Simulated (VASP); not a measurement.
# Bi2S3 (P-3m1) in VASP: further runs

Bi2S3 is run at these levels: PBE; tasks: single point.

Everything below comes from runs of VASP 6.6.1. Logs are shortened: lines on timing, memory, paths and dates and some standing lists are left out, and cuts for length are marked.

**1. The cell of the first run**

The structure is trigonal, space group P-3m1 (No. 164). Conventional cell: a = 4.088 Å, b = 4.088 Å, c = 10.174 Å, α = 90.00°, β = 90.00°, γ = 120.00°. Bi (site symmetry 3m) has 6 S at 2.74 to 3.01 Å within 3.6 Å. S (site symmetry 3m) has 3 Bi at 2.74 Å within 3.6 Å. S (site symmetry -3m) has 6 Bi at 3.01 Å and 12 S at 4.02 to 4.09 Å within 4.1 Å.

The cell was generated, and may not be a known phase.

**2. Single point, PBE**

Contents of INCAR:

```
  ALGO = Normal
  EDIFF = 1E-6
  ENCUT = 500
  GGA = PE
  GGA_COMPAT = False
  ISIF = 2
  ISMEAR = 0
  LASPH = True
  LCHARG = True
  LELF = True
  LREAL = False
  LVHAR = True
  LWAVE = False
  NBANDS = 32
  NELM = 120
  PREC = Accurate
  SIGMA = 0.1
```

Contents of KPOINTS:

```
k-points
0
Gamma
  6 6 2
```

Contents of POSCAR:

```
Bi2S3
1.0
    4.0875913351      0.0000000000      0.0000000000
   -2.0437956676      3.5399579365      0.0000000000
    0.0000000000      0.0000000000     10.1736050282
Bi S
2 3
Direct
    0.3333333333      0.6666666667      0.1832077155
    0.6666666667      0.3333333333      0.8167922845
    0.3333333333      0.6666666667      0.6799885273
    0.6666666667      0.3333333333      0.3200114727
    0.0000000000      0.0000000000      0.0000000000
```

Potentials or basis: VASP PAW PBE potentials, release 64 (Bi_d, S).

The run is started by

```console
$ cat potpaw_PBE.64/Bi_d/POTCAR potpaw_PBE.64/S/POTCAR > POTCAR
$ mpirun -np 1 vasp_std > vasp.out
```

OUTCAR:

```text
EDIFF = 1E-6
   ENCUT = 500
   GGA = PE
   ISIF = 2
   ISMEAR = 0
   LASPH = True
   LREAL = False
   NELM = 120
   PREC = Accurate

 ion  position               nearest neighbor table
   1  0.333  0.667  0.183-   4 2.74   4 2.74   4 2.74   5 3.01   5 3.01   5 3.01
   2  0.667  0.333  0.817-   3 2.74   3 2.74   3 2.74   5 3.01   5 3.01   5 3.01
   3  0.333  0.667  0.680-   2 2.74   2 2.74   2 2.74
   4  0.667  0.333  0.320-   1 2.74   1 2.74   1 2.74
   5  0.000  0.000  0.000-   1 3.01   2 3.01   1 3.01   2 3.01   1 3.01   2 3.01

  LATTYP: Found a hexagonal cell.
 ALAT       =     4.0875913351
 C/A-ratio  =     2.4888997442

  Lattice vectors:

 A1 = (   4.0875913351,   0.0000000000,   0.0000000000)
 A2 = (  -2.0437956676,   3.5399579365,   0.0000000000)
 A3 = (   0.0000000000,   0.0000000000,  10.1736050282)

Analysis of symmetry for initial positions (statically):
=====================================================================
 Subroutine PRICEL returns:
 Original cell was already a primitive cell.

 Routine SETGRP: Setting up the symmetry group for a
 hexagonal supercell.

 Subroutine GETGRP returns: Found 12 space group operations
 (whereof 12 operations were pure point group operations)
 out of a pool of 24 trial point group operations.

The static configuration has the point symmetry D_3d.

Analysis of symmetry for dynamics (positions and initial velocities):
=====================================================================
 Subroutine PRICEL returns:
 Original cell was already a primitive cell.

 Routine SETGRP: Setting up the symmetry group for a
 hexagonal supercell.

 Subroutine GETGRP returns: Found 12 space group operations
 (whereof 12 operations were pure point group operations)
 out of a pool of 24 trial point group operations.

The dynamic configuration has the point symmetry D_3d.

 Subroutine INISYM returns: Found 12 space group operations
 (whereof 12 operations are pure point group operations),
 and found     1 'primitive' translations

----------------------------------------------------------------------------------------

                                     Primitive cell

  volume of cell :     147.2111

  direct lattice vectors                    reciprocal lattice vectors
     4.087591335  0.000000000  0.000000000     0.244642852  0.141244616  0.000000000
[... 81 lines left out ...]
   EDIFF  = 0.1E-05   stopping-criterion for ELM
   LREAL  =      F    real-space projection
   EDIFFG = 0.1E-04   stopping-criterion for IOM
   NSW    =      0    number of steps for IOM
   IBRION =     -1    ionic relax: 0-MD 1-quasi-New 2-CG
   NFREE  =      0    steps in history (QN), initial steepest desc. (CG)
   ISIF   =      2    stress and relaxation
   ISYM   =      2    0-nonsym 1-usesym 2-fastsym
   POTIM  = 0.5000    time-step for ionic-motion
   TEBEG  =    0.0;   TEEND  =   0.0 temperature during run
   PSTRESS=    0.0 pullay stress
   NELECT =      48.0000    total number of electrons
   NUPDOWN=      -1.0000    fix difference up-down
   EMIN   =  10.00;   EMAX   =-10.00  energy-range for DOS
   EFERMI =   0.00;   METHOD = LEGACY
   ISMEAR =     0;   SIGMA  =   0.10  broadening in eV -4-tet -1-fermi 0-gaus
   EFERMI_NEDOS =   21; number of points for ismear=-14 and -15
   IALGO  =     38    algorithm
   IMIX   =      4    mixing-type and parameters
     AMIX     =   0.40;   BMIX     =  1.00
     AMIX_MAG =   1.60;   BMIX_MAG =  1.00
  volume/ion in A,a.u.               =      29.44       198.69
  Fermi-wavevector in a.u.,A,eV,Ry     =   1.126787  2.129318 17.274617  1.269649
  Thomas-Fermi vector in A             =   2.263470
   LORBIT       =      0    0 simple, 1 ext, 2 COOP (PROOUT), +10 PAW based schemes
   GGA     = PE    functional components
   LHFCALC =     F    Hartree Fock is set to
   AEXX    =    0.0000 exact exchange contribution
   IVDW    =     0    specifies the selected vdW correction
   LEPSILON=     F    determine dielectric tensor
   LRPA    =     F    only Hartree local field effects (RPA)
 non-spin polarized calculation
 Gauss-broadening in eV      SIGMA  =   0.10
  energy-cutoff  :      500.00
  volume of cell :      147.21
 maximum number of plane-waves:      3770
 NGX is ok and might be reduce to    30
   NGX = 15   NGY = 15   NGZ = 37

 number of electron      48.0000001 magnetization

 Free energy of the ion-electron system (eV)
  ---------------------------------------------------
  ext. energy  EPLUGINS =         0.00000000
  ---------------------------------------------------
  free energy    TOTEN  =       -21.87382691 eV

  energy without entropy =      -21.87382691  energy(sigma->0) =      -21.87382691

 E-fermi :   3.9443     XC(G=0):  -8.7695

 val. band max:        3.4761143766   @ k =   0.1667   0.0000   0.5000
 cond. band min:       4.4611762651   @ k =   0.0000   0.0000   0.5000
 fundamental gap:      0.9850618885
 Fermi energy:         3.9443465665

 k-point     1 :       0.0000    0.0000    0.0000
  band No.  band energies     occupation
      1     -18.9895      2.00000
      2     -18.9867      2.00000
      3     -18.9775      2.00000
      4     -18.9775      2.00000
      5     -18.9752      2.00000
      6     -18.9752      2.00000
[... 479 lines left out ...]
     31      11.1079      0.00000
     32      11.1278      0.00000

------------------------ aborting loop because EDIFF is reached ----------------------------------------

  FORCE on cell =-STRESS in cart. coord.  units (eV):
  Direction    XX          YY          ZZ          XY          YZ          ZX
  --------------------------------------------------------------------------------------
  -------------------------------------------------------------------------------------
  Total       -0.2665213     -0.2665213      0.5332505      0.0000000      0.0000000      0.0000000
  in kB       -2.9006945     -2.9006945      5.8036529      0.0000000      0.0000000      0.0000000
  external PRESSURE =       0.0007546 kB  Pullay stress =       0.0000000 kB

 VOLUME and BASIS-vectors are now :
 -----------------------------------------------------------------------------
  energy-cutoff  :      500.00
  volume of cell :      147.21
      direct lattice vectors                 reciprocal lattice vectors
     4.087591335  0.000000000  0.000000000     0.244642852  0.141244616  0.000000000
    -2.043795668  3.539957937  0.000000000     0.000000000  0.282489232  0.000000000
     0.000000000  0.000000000 10.173605028     0.000000000  0.000000000  0.098293574

 POSITION                                       TOTAL-FORCE (eV/Angst)
 -----------------------------------------------------------------------------------
     -0.00000      2.35997      1.86388        -0.000000     -0.000000     -0.165113
      2.04380      1.17999      8.30972         0.000000      0.000000      0.165113
     -0.00000      2.35997      6.91793        -0.000000      0.000000     -0.180449
      2.04380      1.17999      3.25567        -0.000000     -0.000000      0.180449
      0.00000      0.00000      0.00000         0.000000      0.000000     -0.000000
 -----------------------------------------------------------------------------------
    total drift:                                0.000000     -0.000000      0.000000

  FREE ENERGIE OF THE ION-ELECTRON SYSTEM (eV)
  ---------------------------------------------------
  free  energy   TOTEN  =       -21.8738269145 eV

  energy  without entropy=      -21.8738269145  energy(sigma->0) =      -21.87382691
```

OSZICAR:

```text
N       E                     dE             d eps       ncg     rms          rms(c)
DAV:   1     0.473634444467E+03    0.47363E+03   -0.22531E+04   896   0.149E+03
DAV:   2     0.339696525696E+02   -0.43966E+03   -0.41979E+03   952   0.405E+02
DAV:   3    -0.211159212055E+02   -0.55086E+02   -0.52496E+02  1232   0.151E+02
DAV:   4    -0.232838063936E+02   -0.21679E+01   -0.21595E+01  1032   0.320E+01
DAV:   5    -0.233790989250E+02   -0.95293E-01   -0.95281E-01  1328   0.689E+00    0.797E+00
DAV:   6    -0.218420877936E+02    0.15370E+01   -0.24871E+00  1248   0.102E+01    0.593E+00
DAV:   7    -0.218665480713E+02   -0.24460E-01   -0.61566E-01  1040   0.323E+00    0.342E+00
DAV:   8    -0.218727579545E+02   -0.62099E-02   -0.56144E-02  1104   0.160E+00    0.606E-01
DAV:   9    -0.218733060479E+02   -0.54809E-03   -0.32178E-03  1208   0.437E-01    0.270E-01
DAV:  10    -0.218736852557E+02   -0.37921E-03   -0.12269E-03  1128   0.180E-01    0.667E-02
DAV:  11    -0.218737808756E+02   -0.95620E-04   -0.16747E-04  1112   0.693E-02    0.433E-02
DAV:  12    -0.218738224851E+02   -0.41609E-04   -0.59366E-05  1088   0.380E-02    0.205E-02
DAV:  13    -0.218738259877E+02   -0.35026E-05   -0.72696E-06  1040   0.210E-02    0.868E-03
DAV:  14    -0.218738269145E+02   -0.92684E-06   -0.23292E-06   928   0.777E-03
   1 F= -.21873827E+02 E0= -.21873827E+02  d E =-.145749E-11
```

stdout:

```text
POSCAR found type information on POSCAR BiS
 POSCAR found :  2 types and       5 ions
 scaLAPACK will be used
 LDA part: xc-table for (Slater+PW92), standard interpolation
 POSCAR, INCAR and KPOINTS ok, starting setup
 FFT: planning ... GRIDC
 FFT: planning ... GRID_SOFT
 FFT: planning ... GRID
 WAVECAR not read
 entering main loop
```

Wall time 1.8 min (1 thread of Intel Xeon (Emerald Rapids), shared host); peak memory 0.26 GiB.

What came out:

| Quantity | Value |
| --- | --- |
| Free energy | -21.8738 eV |
| Pressure | 0.0 GPa |
| Largest force | 0.180 eV/Å |
| Band gap on the k mesh | 0.99 eV (least direct gap 1.16 eV) |

Forces on the atoms (eV/Å):
```
Bi   0.000  0.000 -0.165
Bi   0.000  0.000  0.165
S    0.000  0.000 -0.180
S    0.000  0.000  0.180
S    0.000  0.000  0.000
```

Caveat: spin-orbit coupling is left out, which moves the levels of the heavy elements; this functional lacks dispersion, which binds layers or chains, so the pressure and a relaxed spacing across them are unreliable.

**3. Single point, PBE**

This run uses another cell than the first one, of 28.85 Å³/atom.

Contents of INCAR:

```
PREC = Accurate
ENCUT = 500
EDIFF = 1E-6
ISMEAR = 0
SIGMA = 0.1
LREAL = F
LASPH = T
NELM = 120
ALGO = Normal
ISIF = 2
LWAVE = F
LCHARG = F
GGA = PE
NBANDS = 32
GGA_COMPAT = F
```

Contents of KPOINTS:

```
Automatic mesh
0
Gamma
  6 6 2
```

Contents of POSCAR:

```
Bi2S3
1.0
    4.0581239825      0.0000000000      0.0000000000
   -2.0290619912      3.5144384605      0.0000000000
    0.0000000000      0.0000000000     10.1126146412
Bi S
2 3
Direct
    0.6666666667      0.3333333333      0.3147040515
    0.3333333333      0.6666666667      0.6852959485
    0.3333333333      0.6666666667      0.1728420613
    0.6666666667      0.3333333333      0.8271579387
    0.0000000000      0.0000000000      0.5000000000
```

Potentials or basis: VASP PAW PBE potentials, release 64 (Bi_d, S).

The run is started by

```console
$ cat potpaw_PBE.64/Bi_d/POTCAR potpaw_PBE.64/S/POTCAR > POTCAR
$ mpirun -np 1 vasp_std > vasp.out
```

Run time: 92 s. Hardware: 1 thread of Intel Xeon 8481C, shared host; peak memory 0.27 GiB.

The run converged. Its results:

```yaml
Free_energy: -21.8832 eV
Pressure: 0.0 GPa
Largest_force: 0.006 eV/Å
Band_gap_on_the_k_mesh: 1.05 eV (least direct gap 1.11 eV)
```

Forces in eV/Å, atoms in the order of the input:
```
Bi   0.000  0.000  0.006
Bi   0.000  0.000 -0.006
S    0.000  0.000 -0.004
S    0.000  0.000  0.004
S    0.000  0.000  0.000
```

Stress tensor (GPa, compression positive):
```
-0.08  0.00  0.00
 0.00 -0.08  0.00
 0.00  0.00  0.09
```

Levels at points of the mesh, in eV from the valence-band top:
```tsv
k point	band 20	band 21	band 22	band 23	band 24	band 25	band 26	band 27	band 28	band 29
(0.00, 0.00, 0.00)	-1.31	-1.05	-0.91	-0.91	-0.05	1.05	2.47	2.47	2.85	3.47
(0.50, 0.00, 0.00)	-2.23	-1.73	-1.18	-1.01	-0.32	1.96	3.29	3.48	3.57	4.66
(0.00, 0.00, 0.50)	-1.26	-0.93	-0.93	-0.72	-0.21	1.05	2.46	2.46	2.90	3.50
(0.50, 0.00, 0.50)	-2.30	-1.49	-0.95	-0.87	-0.57	1.77	3.16	3.38	3.76	4.81
```

Caveat: spin-orbit coupling is left out, which moves the levels of the heavy elements; this functional lacks dispersion, which binds layers or chains, so the pressure and a relaxed spacing across them are unreliable.
